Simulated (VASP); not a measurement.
# GaSb in VASP: single point with PBE+D3(BJ)

Aim: the single point of GaSb with PBE+D3(BJ).

Program: VASP 6.6.1. These are calculated values, not measurements. Logs are shortened: lines on timing, memory, paths and dates and some standing lists are left out, and cuts for length are marked.

### Step 1. The cell of the first run

The cell holds a slab with vacuum, 4 atoms: a = 4.349 Å, b = 4.349 Å, c = 18.910 Å, α = 90.00°, β = 90.00°, γ = 120.00°.

### Step 2. Single point, PBE+D3(BJ) (layers slid over each other, then relaxed in part)

File INCAR:

```
  PREC = Accurate
  ENCUT = 400
  EDIFF = 1E-6
  ISMEAR = 0
  SIGMA = 0.05
  LREAL = F
  LASPH = T
  NELM = 120
  ALGO = Normal
  ISIF = 2
  LWAVE = F
  LCHARG = T
  LDIPOL = T
  IDIPOL = 3
  DIPOL = 0.5 0.5 0.352
  GGA = PE
  IVDW = 12
  LELF = T
  LVHAR = T
  LVACPOTAV = T
  NBANDS = 26
  GGA_COMPAT = F
  NELMDL = -8
```

File KPOINTS:

```
regular mesh
0
Gamma
  6 6 1
```

File POSCAR:

```
GaSb
1.0
    4.3491655058      0.0000000000      0.0000000000
   -2.1745827529      3.7664878133      0.0000000000
    0.0000000000      0.0000000000     18.9102907523
Ga Sb
2 2
Direct
    0.3333333333      0.6666666667      0.2869104192
    1.3333333333      0.6666666667      0.4630949363
    0.6666666667      0.3333333333      0.2379656695
    1.0000000000      1.0000000000      0.4188972184
```

Potentials or basis: VASP PAW PBE potentials, release 64 (Ga_d, Sb).

Started as:

```console
$ cat potpaw_PBE.64/Ga_d/POTCAR potpaw_PBE.64/Sb/POTCAR > POTCAR
$ mpirun -np 1 vasp_std > vasp.out
```

OUTCAR:

```text
PREC = Accurate
   ENCUT = 400
   EDIFF = 1E-6
   ISMEAR = 0
   LREAL = F
   LASPH = T
   NELM = 120
   ISIF = 2
   GGA = PE
   IVDW = 12
   NELMDL = -8
 IVDW          = 12

 ion  position               nearest neighbor table
   1  0.333  0.667  0.287-   3 2.68   3 2.68   3 2.68
   2  0.333  0.667  0.463-   4 2.65   4 2.65   4 2.65
   3  0.667  0.333  0.238-   1 2.68   1 2.68   1 2.68
   4  0.000  0.000  0.419-   2 2.65   2 2.65   2 2.65

  LATTYP: Found a hexagonal cell.
 ALAT       =     4.3491655058
 C/A-ratio  =     4.3480273922

  Lattice vectors:

 A1 = (   4.3491655058,   0.0000000000,   0.0000000000)
 A2 = (  -2.1745827529,   3.7664878133,   0.0000000000)
 A3 = (   0.0000000000,   0.0000000000,  18.9102907523)

Analysis of symmetry for initial positions (statically):
=====================================================================
 Subroutine PRICEL returns:
 Original cell was already a primitive cell.

 Routine SETGRP: Setting up the symmetry group for a
 hexagonal supercell.

 Subroutine GETGRP returns: Found  6 space group operations
 (whereof  6 operations were pure point group operations)
 out of a pool of 24 trial point group operations.

The static configuration has the point symmetry C_3v.

Analysis of symmetry for dynamics (positions and initial velocities):
=====================================================================
 Subroutine PRICEL returns:
 Original cell was already a primitive cell.

 Routine SETGRP: Setting up the symmetry group for a
 hexagonal supercell.

 Subroutine GETGRP returns: Found  6 space group operations
 (whereof  6 operations were pure point group operations)
 out of a pool of 24 trial point group operations.

The dynamic configuration has the point symmetry C_3v.

 Subroutine INISYM returns: Found  6 space group operations
 (whereof  6 operations are pure point group operations),
 and found     1 'primitive' translations

----------------------------------------------------------------------------------------

                                     Primitive cell

  volume of cell :     309.7710

  direct lattice vectors                    reciprocal lattice vectors
     4.349165506  0.000000000  0.000000000     0.229929167  0.132749666  0.000000000
    -2.174582753  3.766487813  0.000000000     0.000000000  0.265499332  0.000000000
     0.000000000  0.000000000 18.910290752     0.000000000  0.000000000  0.052881260

  length of vectors
     4.349165506  4.349165506 18.910290752     0.265499332  0.265499332  0.052881260

  position of ions in fractional coordinates (direct lattice)
     0.333333333  0.666666667  0.286910419
     0.333333333  0.666666667  0.463094936
     0.666666667  0.333333333  0.237965669
     0.000000000  0.000000000  0.418897218

  ion indices of the primitive-cell ions
   primitive index   ion index
                 1           1
                 2           2
                 3           3
                 4           4

----------------------------------------------------------------------------------------

 KPOINTS: regular mesh

Automatic generation of k-mesh.
 Grid dimensions read from file:
 generate k-points for:    6    6    1

 Generating k-lattice:

  Cartesian coordinates                     Fractional coordinates (reciprocal lattice)
     0.038321528  0.022124944  0.000000000     0.166666667  0.000000000  0.000000000
     0.000000000  0.044249889  0.000000000     0.000000000  0.166666667  0.000000000
     0.000000000  0.000000000  0.052881260     0.000000000  0.000000000  1.000000000

  Length of vectors
     0.044249889  0.044249889  0.052881260

  Shift w.r.t. Gamma in fractional coordinates (k-lattice)
     0.000000000  0.000000000  0.000000000

 Subroutine IBZKPT returns following result:
 ===========================================

 Found      7 irreducible k-points:

 Following reciprocal coordinates:
            Coordinates               Weight
  0.000000  0.000000  0.000000      1.000000
  0.166667  0.000000  0.000000      6.000000
  0.333333  0.000000  0.000000      6.000000
  0.500000  0.000000  0.000000      3.000000
  0.166667  0.166667  0.000000      6.000000
  0.333333  0.166667  0.000000     12.000000
  0.333333  0.333333  0.000000      2.000000
   k-points           NKPTS =      7   k-points in BZ     NKDIM =      7   number of bands    NBANDS=     26
   number of dos      NEDOS =    301   number of ions     NIONS =      4
   total plane-waves  NPLWV =  98784
   dimension x,y,z NGX =    28 NGY =   28 NGZ =  126
   dimension x,y,z NGXF=    56 NGYF=   56 NGZF=  252
   ions per type =               2   2
   NGX,Y,Z   is equivalent  to a cutoff of  10.70, 10.70, 11.08 a.u.
   NGXF,Y,Z  is equivalent  to a cutoff of  21.41, 21.41, 22.15 a.u.
 SYSTEM =  unknown system
   PREC   = accura    normal or accurate (medium, high low for compatibility)
   ISTART =      0    job   : 0-new  1-cont  2-samecut
   ICHARG =      2    charge: 1-file 2-atom 10-const
   ISPIN  =      1    spin polarized calculation?
   LNONCOLLINEAR =      F non collinear calculations
   LSORBIT =      F    spin-orbit coupling
   LASPH  =      T    aspherical Exc in radial PAW
   ENCUT  =  400.0 eV  29.40 Ry    5.42 a.u.   7.09  7.09 30.84*2*pi/ulx,y,z
   NELM   =    120;   NELMIN=  2; NELMDL= -8     # of ELM steps
   EDIFF  = 0.1E-05   stopping-criterion for ELM
   LREAL  =      F    real-space projection
   EDIFFG = 0.1E-04   stopping-criterion for IOM
   NSW    =      0    number of steps for IOM
   IBRION =     -1    ionic relax: 0-MD 1-quasi-New 2-CG
   NFREE  =      0    steps in history (QN), initial steepest desc. (CG)
   ISIF   =      2    stress and relaxation
   ISYM   =      2    0-nonsym 1-usesym 2-fastsym
   POTIM  = 0.5000    time-step for ionic-motion
   TEBEG  =    0.0;   TEEND  =   0.0 temperature during run
   PSTRESS=    0.0 pullay stress
   NELECT =      36.0000    total number of electrons
   NUPDOWN=      -1.0000    fix difference up-down
   EMIN   =  10.00;   EMAX   =-10.00  energy-range for DOS
   EFERMI =   0.00;   METHOD = LEGACY
   ISMEAR =     0;   SIGMA  =   0.05  broadening in eV -4-tet -1-fermi 0-gaus
   EFERMI_NEDOS =   21; number of points for ismear=-14 and -15
   IALGO  =     38    algorithm
   IMIX   =      4    mixing-type and parameters
     AMIX     =   0.40;   BMIX     =  1.00
     AMIX_MAG =   1.60;   BMIX_MAG =  1.00
  volume/ion in A,a.u.               =      77.44       522.61
  Fermi-wavevector in a.u.,A,eV,Ry     =   0.798906  1.509713  8.683919  0.638250
  Thomas-Fermi vector in A             =   1.905907
   LORBIT       =      0    0 simple, 1 ext, 2 COOP (PROOUT), +10 PAW based schemes
   GGA     = PE    functional components
   LHFCALC =     F    Hartree Fock is set to
   AEXX    =    0.0000 exact exchange contribution
   IVDW    =    12    specifies the selected vdW correction
   LEPSILON=     F    determine dielectric tensor
   LRPA    =     F    only Hartree local field effects (RPA)
 non-spin polarized calculation
 Gauss-broadening in eV      SIGMA  =   0.05
  energy-cutoff  :      400.00
  volume of cell :      309.77
 maximum number of plane-waves:      5661
   NGX = 15   NGY = 15   NGZ = 61

 number of electron      35.9999988 magnetization

 dipolmoment           0.000000      0.000000     -0.063312 electrons x Angstroem

 Free energy of the ion-electron system (eV)
  ---------------------------------------------------
  ext. energy  EPLUGINS =         0.00000000
  ---------------------------------------------------
  free energy    TOTEN  =       -13.26800320 eV

  energy without entropy =      -13.26800230  energy(sigma->0) =      -13.26800275

 E-fermi :  -1.3599     XC(G=0):  -4.0780

 val. band max:       -1.5117601785   @ k =   0.1667   0.0000   0.0000
 cond. band min:      -1.2168190726   @ k =   0.0000   0.0000   0.0000
 fundamental gap:      0.2949411058
 Fermi energy:        -1.3598645626

 k-point     1 :       0.0000    0.0000    0.0000
  band No.  band energies     occupation
      1     -16.0424      2.00000
      2     -15.9995      2.00000
      3     -15.9995      2.00000
      4     -15.9410      2.00000
      5     -15.9410      2.00000
      6     -15.8761      2.00000
[... 18 lines left out ...]
     25       2.6977      0.00000
     26       2.9634      0.00000

 k-point     2 :       0.1667    0.0000    0.0000
  band No.  band energies     occupation
      1     -16.0394      2.00000
      2     -16.0042      2.00000
      3     -15.9996      2.00000
      4     -15.9431      2.00000
      5     -15.9373      2.00000
      6     -15.8736      2.00000
[... 18 lines left out ...]
     25       3.3741      0.00000
     26       3.5257      0.00000

 k-point     3 :       0.3333    0.0000    0.0000
  band No.  band energies     occupation
      1     -16.0337      2.00000
      2     -16.0131      2.00000
      3     -16.0001      2.00000
      4     -15.9473      2.00000
      5     -15.9297      2.00000
      6     -15.8707      2.00000
[... 18 lines left out ...]
     25       4.1395      0.00000
     26       4.7336      0.00000

 k-point     4 :       0.5000    0.0000    0.0000
  band No.  band energies     occupation
      1     -16.0316      2.00000
      2     -16.0168      2.00000
      3     -16.0004      2.00000
      4     -15.9493      2.00000
      5     -15.9257      2.00000
      6     -15.8713      2.00000
[... 18 lines left out ...]
     25       4.4906      0.00000
     26       5.2381      0.00000

 k-point     5 :       0.1667    0.1667    0.0000
  band No.  band energies     occupation
      1     -16.0348      2.00000
      2     -16.0107      2.00000
      3     -16.0004      2.00000
      4     -15.9456      2.00000
      5     -15.9323      2.00000
      6     -15.8706      2.00000
[... 18 lines left out ...]
     25       3.8613      0.00000
     26       4.0088      0.00000

 k-point     6 :       0.3333    0.1667    0.0000
  band No.  band energies     occupation
      1     -16.0300      2.00000
      2     -16.0170      2.00000
      3     -16.0015      2.00000
      4     -15.9478      2.00000
      5     -15.9274      2.00000
      6     -15.8696      2.00000
[... 18 lines left out ...]
     25       4.3542      0.00000
     26       5.1296      0.00000

 k-point     7 :       0.3333    0.3333    0.0000
  band No.  band energies     occupation
      1     -16.0260      2.00000
      2     -16.0204      2.00000
      3     -16.0029      2.00000
      4     -15.9472      2.00000
      5     -15.9274      2.00000
      6     -15.8682      2.00000
[... 18 lines left out ...]
     25       5.0090      0.00000
     26       5.0156      0.00000

------------------------ aborting loop because EDIFF is reached ----------------------------------------

 Edisp (eV)   -0.91673

 E8    (eV) :    -0.4496

  FORCE on cell =-STRESS in cart. coord.  units (eV):
  Direction    XX          YY          ZZ          XY          YZ          ZX
  --------------------------------------------------------------------------------------
  -------------------------------------------------------------------------------------
  Total      -1.30812    -1.30812    -0.10462    -0.00000     0.00000     0.00000
  in kB      -6.76576    -6.76576    -0.54109    -0.00000     0.00000     0.00000
  external pressure =       -4.69 kB  Pullay stress =        0.00 kB

 VOLUME and BASIS-vectors are now :
 -----------------------------------------------------------------------------
  energy-cutoff  :      400.00
  volume of cell :      309.77
      direct lattice vectors                 reciprocal lattice vectors
     4.349165506  0.000000000  0.000000000     0.229929167  0.132749666  0.000000000
    -2.174582753  3.766487813  0.000000000     0.000000000  0.265499332  0.000000000
     0.000000000  0.000000000 18.910290752     0.000000000  0.000000000  0.052881260

 POSITION                                       TOTAL-FORCE (eV/Angst)
 -----------------------------------------------------------------------------------
     -0.00000      2.51099      5.42556        -0.000000      0.000000      0.020793
     -0.00000      2.51099      8.75726        -0.000000     -0.000000      0.013448
      2.17458      1.25550      4.50000         0.000000     -0.000000     -0.017009
      0.00000      0.00000      7.92147        -0.000000      0.000000     -0.017233
 -----------------------------------------------------------------------------------
    total drift:                               -0.000002      0.000002     -0.002018

  FREE ENERGIE OF THE ION-ELECTRON SYSTEM (eV)
  ---------------------------------------------------
  free  energy   TOTEN  =       -14.1847324262 eV

  energy  without entropy=      -14.1847315277  energy(sigma->0) =      -14.18473198

 vacuum level on the upper side and lower side of the slab         3.037         3.735
```

It took 1.8 min on 1 thread of Intel Xeon Platinum 8175M at 2.50GHz (Skylake/Cascade Lake), shared host; peak memory 0.3 GiB.

What came out:

```
Free energy                : -14.1847 eV
Largest force              : 0.021 eV/Å
Band gap on the k mesh     : zero (bands 18 and 19 overlap by 0.42 eV)
Dispersion energy per atom : -0.229 eV
```

Forces in eV/Å, atoms in the order of the input:
```
Ga   0.000  0.000  0.021
Ga   0.000  0.000  0.013
Sb   0.000  0.000 -0.017
Sb   0.000  0.000 -0.017
```

Levels at points of the mesh, in eV from the Fermi level:
| k point | band 16 | band 17 | band 18 | band 19 | band 20 | band 21 |
| --- | --- | --- | --- | --- | --- | --- |
| (0.00, 0.00, 0.00) | -0.34 | 0.14 | 0.14 | 0.69 | 1.21 | 2.56 |
| (0.50, 0.00, 0.00) | -1.35 | -1.24 | -0.94 | 0.62 | 1.27 | 2.34 |

Caveat: the cell differs from its parent crystal (layers slid over each other, then relaxed in part); spin-orbit coupling is left out, which moves the levels of the heavy elements.

The gap in the log of VASP goes by the Fermi energy; the results here count the filled bands.